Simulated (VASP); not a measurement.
Wanted: the native input for a VASP 6.6.1 run.

| Property | Result |
| --- | --- |
| Task | single point |
| Functional | PBE |
| Dispersion | D3(BJ) |
| Potentials or basis | VASP PAW PBE potentials, release 64 (C, Cl, H) |
| Cutoff | 520 eV |
| k mesh | 1 × 1 × 1 |
| Occupations | fermi-dirac, width 0.05 eV |
| Spin | no spin polarisation |
| Dipole correction | no |
| Further INCAR settings | ALGO = Normal; EDIFF = 1e-06; NBANDS = 63 |

The structure of H3CCl lies in POSCAR:

```
H3CCl
1.0
    8.2031320000      0.0000000000      0.0000000000
    0.0000000000      8.2031320000      0.0000000000
    0.0000000000      0.0000000000      8.2031320000
C Cl H
6 6 18
Direct
    0.2117971526      0.6622104825      0.4783051157
    0.6781190404      0.6618081972      0.4339074393
    0.4691622663      0.1039359113      0.7650736329
    0.3649581648      0.6246394670      0.9935473426
    0.8076915012      0.3061147864      0.1563183428
    0.9626079405      0.0867351641      0.7234675731
    0.0617568997      0.6038912942      0.6237617534
    0.7999749364      0.8011696020      0.3127463998
    0.4526807566      0.1120669520      0.9754810724
    0.4664803638      0.5217519357      0.8403131877
    0.7162630078      0.2402984616      0.3393094247
    0.9787481172     -0.0538818588      0.8899893358
    0.1610726245      0.7585151623      0.4116964106
    0.3342503814      0.6665015265      0.5349907816
    0.2190870511      0.5709038938      0.3837680535
    0.7440694603      0.6515803964      0.5471812474
    0.5704162751      0.7450203166      0.4414045757
    0.6526775383      0.5557633353      0.3518899854
    0.4897275821      0.2268889492      0.7151536754
    0.5522524811      0.0107641813      0.7272953794
    0.3461117047      0.0480791971      0.7167750074
    0.3131243042      0.5420124899      1.0890962135
    0.4540582792      0.6982211185      1.0750040350
    0.2682268187      0.6863719857      0.9138948392
    0.8954019026      0.2206718117      0.1259762735
    0.7062180640      0.2870123265      0.0754102214
    0.8250994864      0.4341146772      0.1430673065
    1.0646299487      0.1811259407      0.6824832271
    0.9097013190      0.0290011181      0.6125587154
    0.8520526062      0.1655830968      0.7768008609
```

The input as run:

INCAR

```
PREC     = Accurate       # precision mode
ENCUT    = 520            # plane-wave cutoff, eV
EDIFF    = 1E-6           # SCF threshold, eV
ISMEAR   = -1             # smearing method
SIGMA    = 0.05           # smearing width, eV
LREAL    = False          # projectors in reciprocal space
LASPH    = True           # aspherical terms in the spheres
NELM     = 120            # most SCF steps
ALGO     = Normal         # electronic algorithm
ISIF     = 2              # what is computed and relaxed
LWAVE    = False          # write WAVECAR
LCHARG   = True           # write CHGCAR
GGA      = PE             # functional
IVDW     = 12             # dispersion correction
LELF     = True           # ELF
LVHAR    = True         
NBANDS   = 63             # bands
GGA_COMPAT= False
```

KPOINTS

```
regular mesh
0
Gamma
  1 1 1
```

Potentials or basis: VASP PAW PBE potentials, release 64 (C, Cl, H).

Command:

```console
$ cat potpaw_PBE.64/C/POTCAR potpaw_PBE.64/Cl/POTCAR potpaw_PBE.64/H/POTCAR > POTCAR
$ mpirun -np 1 vasp_gam > vasp.out
```

Results of the run:

```yaml
Pressure: -0.3 GPa
Largest_force: 3.604 eV/Å
Dispersion_energy_per_atom: -0.043 eV
```

Caveat: the k points lie up to 0.77 Å⁻¹ apart; the atoms stand as in a frame of molecular dynamics.

Run time: 98 s on 1 thread of Intel(R) Xeon(R) Processor (Emerald Rapids) (shared host), peak memory 0.55 GiB.
